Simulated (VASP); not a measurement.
# TiB2 (P6/mmm) in VASP: electric field gradients with PBEsol

Aim: the electric field gradients of TiB2 with PBEsol.

Everything below comes from runs of VASP 6.6.1. Logs are shortened: lines on timing, memory, paths and dates and some standing lists are left out, and cuts for length are marked.

## (1) The cell of the first run

Symmetry: P6/mmm, No. 191, hexagonal system. The conventional cell has a = 3.029 Å, b = 3.029 Å, c = 3.228 Å, α = 90.00°, β = 90.00°, γ = 120.00°. Within 3.1 Å of Ti (site symmetry 6/mmm) lie 12 B at 2.38 Å and 6 Ti at 3.03 Å. Within 2.4 Å of B (site symmetry -6m2) lie 3 B at 1.75 Å and 6 Ti at 2.38 Å.

## (2) Electric field gradients, PBEsol

The input, INCAR:

```
ALGO = Normal
EDIFF = 1E-8
ENCUT = 420
GGA = PS
GGA_COMPAT = False
ISIF = 2
ISMEAR = -1
LASPH = True
LCHARG = False
LEFG = True
LREAL = False
LWAVE = False
NBANDS = 16
NELM = 120
PREC = Accurate
SIGMA = 0.05
```

The input, KPOINTS:

```
k-points
0
Gamma
  20 20 17
```

The input, POSCAR:

```
TiB2
1.0
    3.0292000000      0.0000000000      0.0000000000
   -1.5146000000      2.6233641531      0.0000000000
    0.0000000000      0.0000000000      3.2284000000
Ti B
1 2
Direct
    0.0000000000      0.0000000000      0.0000000000
    0.3333333333      0.6666666667      0.5000000000
    0.6666666667      0.3333333333      0.5000000000
```

Potentials or basis: VASP PAW PBE potentials, release 64 (Ti_sv, B).

Started as:

```
$ cat potpaw_PBE.64/Ti_sv/POTCAR potpaw_PBE.64/B/POTCAR > POTCAR
$ mpirun -np 1 vasp_std > vasp.out
```

OUTCAR:

```text
EDIFF = 1E-8
   ENCUT = 420
   GGA = PS
   ISIF = 2
   ISMEAR = -1
   LASPH = True
   LREAL = False
   NELM = 120
   PREC = Accurate

 ion  position               nearest neighbor table
   1  0.000  0.000  0.000-   2 2.38   3 2.38   2 2.38   3 2.38   2 2.38   2 2.38   3 2.38   3 2.38
                             3 2.38   3 2.38   2 2.38   2 2.38
   2  0.333  0.667  0.500-   3 1.75   3 1.75   3 1.75   1 2.38   1 2.38   1 2.38   1 2.38   1 2.38
                             1 2.38
   3  0.667  0.333  0.500-   2 1.75   2 1.75   2 1.75   1 2.38   1 2.38   1 2.38   1 2.38   1 2.38
                             1 2.38

  LATTYP: Found a hexagonal cell.
 ALAT       =     3.0292000000
 C/A-ratio  =     1.0657599366

  Lattice vectors:

 A1 = (   3.0292000000,   0.0000000000,   0.0000000000)
 A2 = (  -1.5146000000,   2.6233641531,   0.0000000000)
 A3 = (   0.0000000000,   0.0000000000,   3.2284000000)

Analysis of symmetry for initial positions (statically):
=====================================================================
 Subroutine PRICEL returns:
 Original cell was already a primitive cell.

 Routine SETGRP: Setting up the symmetry group for a
 hexagonal supercell.

 Subroutine GETGRP returns: Found 24 space group operations
 (whereof 24 operations were pure point group operations)
 out of a pool of 24 trial point group operations.

The static configuration has the point symmetry D_6h.

Analysis of symmetry for dynamics (positions and initial velocities):
=====================================================================
 Subroutine PRICEL returns:
 Original cell was already a primitive cell.

 Routine SETGRP: Setting up the symmetry group for a
 hexagonal supercell.

 Subroutine GETGRP returns: Found 24 space group operations
 (whereof 24 operations were pure point group operations)
 out of a pool of 24 trial point group operations.

The dynamic configuration has the point symmetry D_6h.

 Subroutine INISYM returns: Found 24 space group operations
 (whereof 24 operations are pure point group operations),
 and found     1 'primitive' translations

----------------------------------------------------------------------------------------

                                     Primitive cell

  volume of cell :      25.6551

  direct lattice vectors                    reciprocal lattice vectors
     3.029200000  0.000000000  0.000000000     0.330120164  0.190594965  0.000000000
    -1.514600000  2.623364153  0.000000000     0.000000000  0.381189931  0.000000000
     0.000000000  0.000000000  3.228400000     0.000000000  0.000000000  0.309750960

  length of vectors
     3.029200000  3.029200000  3.228400000     0.381189931  0.381189931  0.309750960

  position of ions in fractional coordinates (direct lattice)
     0.000000000  0.000000000  0.000000000
     0.333333333  0.666666667  0.500000000
     0.666666667  0.333333333  0.500000000

  ion indices of the primitive-cell ions
   primitive index   ion index
                 1           1
                 2           2
                 3           3

----------------------------------------------------------------------------------------

 KPOINTS: k-points

Automatic generation of k-mesh.
 Grid dimensions read from file:
 generate k-points for:   20   20   17

 Generating k-lattice:

  Cartesian coordinates                     Fractional coordinates (reciprocal lattice)
     0.016506008  0.009529748  0.000000000     0.050000000  0.000000000  0.000000000
     0.000000000  0.019059497  0.000000000     0.000000000  0.050000000  0.000000000
     0.000000000  0.000000000  0.018220645     0.000000000  0.000000000  0.058823529

  Length of vectors
     0.019059497  0.019059497  0.018220645

  Shift w.r.t. Gamma in fractional coordinates (k-lattice)
     0.000000000  0.000000000  0.000000000

 Subroutine IBZKPT returns following result:
 ===========================================

 Found    396 irreducible k-points:

 Following reciprocal coordinates:
            Coordinates               Weight
  0.000000  0.000000  0.000000      1.000000
  0.050000  0.000000  0.000000      6.000000
  0.100000 -0.000000  0.000000      6.000000
  0.150000 -0.000000  0.000000      6.000000
  0.200000 -0.000000  0.000000      6.000000
  0.250000 -0.000000  0.000000      6.000000
[... 16 lines left out ...]
  0.200000  0.100000  0.000000     12.000000
  0.250000  0.100000  0.000000     12.000000
 [... further k-points ...]
   k-points           NKPTS =    396   k-points in BZ     NKDIM =    396   number of bands    NBANDS=     16
   number of dos      NEDOS =    301   number of ions     NIONS =      3
   total plane-waves  NPLWV =   9600
   dimension x,y,z NGX =    20 NGY =   20 NGZ =   24
   dimension x,y,z NGXF=    40 NGYF=   40 NGZF=   48
   ions per type =               1   2
   NGX,Y,Z   is equivalent  to a cutoff of  10.98, 10.98, 12.36 a.u.
   NGXF,Y,Z  is equivalent  to a cutoff of  21.95, 21.95, 24.72 a.u.
 SYSTEM =  unknown system
   PREC   = accura    normal or accurate (medium, high low for compatibility)
   ISTART =      0    job   : 0-new  1-cont  2-samecut
   ICHARG =      2    charge: 1-file 2-atom 10-const
   ISPIN  =      1    spin polarized calculation?
   LNONCOLLINEAR =      F non collinear calculations
   LSORBIT =      F    spin-orbit coupling
   LASPH  =      T    aspherical Exc in radial PAW
   ENCUT  =  420.0 eV  30.87 Ry    5.56 a.u.   5.06  5.06  5.39*2*pi/ulx,y,z
   NELM   =    120;   NELMIN=  2; NELMDL= -5     # of ELM steps
   EDIFF  = 0.1E-07   stopping-criterion for ELM
   LREAL  =      F    real-space projection
   EDIFFG = 0.1E-06   stopping-criterion for IOM
   NSW    =      0    number of steps for IOM
   IBRION =     -1    ionic relax: 0-MD 1-quasi-New 2-CG
   NFREE  =      0    steps in history (QN), initial steepest desc. (CG)
   ISIF   =      2    stress and relaxation
   ISYM   =      2    0-nonsym 1-usesym 2-fastsym
   POTIM  = 0.5000    time-step for ionic-motion
   TEBEG  =    0.0;   TEEND  =   0.0 temperature during run
   PSTRESS=    0.0 pullay stress
   NELECT =      18.0000    total number of electrons
   NUPDOWN=      -1.0000    fix difference up-down
   EMIN   =  10.00;   EMAX   =-10.00  energy-range for DOS
   EFERMI =   0.00;   METHOD = LEGACY
   ISMEAR =    -1;   SIGMA  =   0.05  broadening in eV -4-tet -1-fermi 0-gaus
   EFERMI_NEDOS =   21; number of points for ismear=-14 and -15
   IALGO  =     38    algorithm
   IMIX   =      4    mixing-type and parameters
     AMIX     =   0.40;   BMIX     =  1.00
     AMIX_MAG =   1.60;   BMIX_MAG =  1.00
  volume/ion in A,a.u.               =       8.55        57.71
  Fermi-wavevector in a.u.,A,eV,Ry     =   1.454703  2.748990 28.792122  2.116161
  Thomas-Fermi vector in A             =   2.571823
   LORBIT       =      0    0 simple, 1 ext, 2 COOP (PROOUT), +10 PAW based schemes
   GGA     = PS    functional components
   LHFCALC =     F    Hartree Fock is set to
   AEXX    =    0.0000 exact exchange contribution
   IVDW    =     0    specifies the selected vdW correction
   LEPSILON=     F    determine dielectric tensor
   LRPA    =     F    only Hartree local field effects (RPA)
 non-spin polarized calculation
  energy-cutoff  :      420.00
  volume of cell :       25.66
 maximum number of plane-waves:       513
   NGX = 11   NGY = 11   NGZ = 11

 number of electron      17.9999996 magnetization

 Free energy of the ion-electron system (eV)
  ---------------------------------------------------
  ext. energy  EPLUGINS =         0.00000000
  ---------------------------------------------------
  free energy    TOTEN  =       -25.78100379 eV

  energy without entropy =      -25.77800055  energy(sigma->0) =      -25.77950217

 E-fermi :   9.9423     XC(G=0): -12.8724

 val. band max:        9.9420144650   @ k =   0.0500   0.0000   0.2353
 cond. band min:       9.9604303803   @ k =   0.0500   0.0500   0.4118
 fundamental gap:      0.0184159153
 Fermi energy:         9.9423329488

 k-point     1 :       0.0000    0.0000    0.0000
  band No.  band energies     occupation
      1     -46.7885      2.00000
      2     -23.2541      2.00000
      3     -22.9299      2.00000
      4     -22.9299      2.00000
      5      -3.5573      2.00000
      6       7.3151      2.00000
[... 8 lines left out ...]
     15      15.6729      0.00000
     16      16.8859      0.00000
[... 419 lines left out ...]
 k-point    24 :       0.2500    0.1000    0.0000
  band No.  band energies     occupation
      1     -46.7498      2.00000
      2     -23.2053      2.00000
      3     -23.2051      2.00000
      4     -23.0105      2.00000
      5      -1.7850      2.00000
      6       3.8831      2.00000
[... 8 lines left out ...]
     15      17.6826      0.00000
     16      19.0972      0.00000

 [... further k-points ...]
[... 5 lines left out ...]
  --------------------------------------------------------------------------------------
  -------------------------------------------------------------------------------------
  Total       -0.6451961     -0.6451961     -1.1076842      0.0000000     -0.0000000      0.0000000
  in kB      -40.2928949    -40.2928949    -69.1755609      0.0000000     -0.0000000      0.0000000
  external PRESSURE =     -49.9204503 kB  Pullay stress =       0.0000000 kB

 VOLUME and BASIS-vectors are now :
 -----------------------------------------------------------------------------
  energy-cutoff  :      420.00
  volume of cell :       25.66
      direct lattice vectors                 reciprocal lattice vectors
     3.029200000  0.000000000  0.000000000     0.330120164  0.190594965  0.000000000
    -1.514600000  2.623364153  0.000000000     0.000000000  0.381189931  0.000000000
     0.000000000  0.000000000  3.228400000     0.000000000  0.000000000  0.309750960

 POSITION                                       TOTAL-FORCE (eV/Angst)
 -----------------------------------------------------------------------------------
      0.00000      0.00000      0.00000        -0.000000      0.000000      0.000000
     -0.00000      1.74891      1.61420        -0.000000      0.000000      0.000000
      1.51460      0.87445      1.61420         0.000000      0.000000      0.000000
 -----------------------------------------------------------------------------------
    total drift:                               -0.000000      0.000000      0.000000

  FREE ENERGIE OF THE ION-ELECTRON SYSTEM (eV)
  ---------------------------------------------------
  free  energy   TOTEN  =       -25.7810037927 eV

  energy  without entropy=      -25.7780005547  energy(sigma->0) =      -25.77950217

 Electric field gradients (V/A^2)
---------------------------------------------------------------------
 ion       V_xx      V_yy      V_zz      V_xy      V_xz      V_yz
---------------------------------------------------------------------
   1      -9.341    -9.339    18.680     0.002     0.000     0.000
   2      -2.330    -2.330     4.660    -0.000    -0.000    -0.000
   3      -2.330    -2.330     4.660    -0.000    -0.000    -0.000
---------------------------------------------------------------------

 Electric field gradients after diagonalization (V/A^2)
 (convention: |V_zz| > |V_xx| > |V_yy|)
----------------------------------------------------------------------
 ion       V_xx      V_yy      V_zz     asymmetry (V_yy - V_xx)/ V_zz
----------------------------------------------------------------------
   1      -9.342    -9.338    18.680       0.000
   2      -2.330    -2.330     4.660       0.000
   3      -2.330    -2.330     4.660       0.000
----------------------------------------------------------------------

           NMR quadrupolar parameters

 Cq : quadrupolar parameter    Cq=e*Q*V_zz/h
 eta: asymmetry parameters     (V_yy - V_xx)/ V_zz
 Q  : nuclear electric quadrupole moment in mb (millibarn)
----------------------------------------------------------------------
 ion       Cq(MHz)       eta       Q (mb)
----------------------------------------------------------------------
   1       0.045       0.000       1.000
   2       0.011       0.000       1.000
   3       0.011       0.000       1.000
----------------------------------------------------------------------
```

Run time: 1.7 min. Hardware: 1 thread of Intel Xeon 8481C, shared host; peak memory 0.23 GiB.

Results:

| Item | Value |
| --- | --- |
| Free energy | -25.7810 eV |
| Pressure | -5.0 GPa |
| Band gap on the k mesh | zero (bands 9 and 10 overlap by 0.54 eV) |
| Largest electric field gradient by atom | Ti +18.7; B +4.7 V/Å² |

Electric field gradients, principal values (V/Å²):
```
atom   least  middle  greatest (by size)
1 Ti  -9.338  -9.342              18.680
 2 B  -2.330  -2.330               4.660
 3 B  -2.330  -2.330               4.660
```

Caveat: the cell stands under tension; without QUAD_EFG the Cq values of the log hold for a quadrupole moment of 1 mb, not for the nuclei; the PAW data sets were made with another functional, which shifts forces and pressure a little.
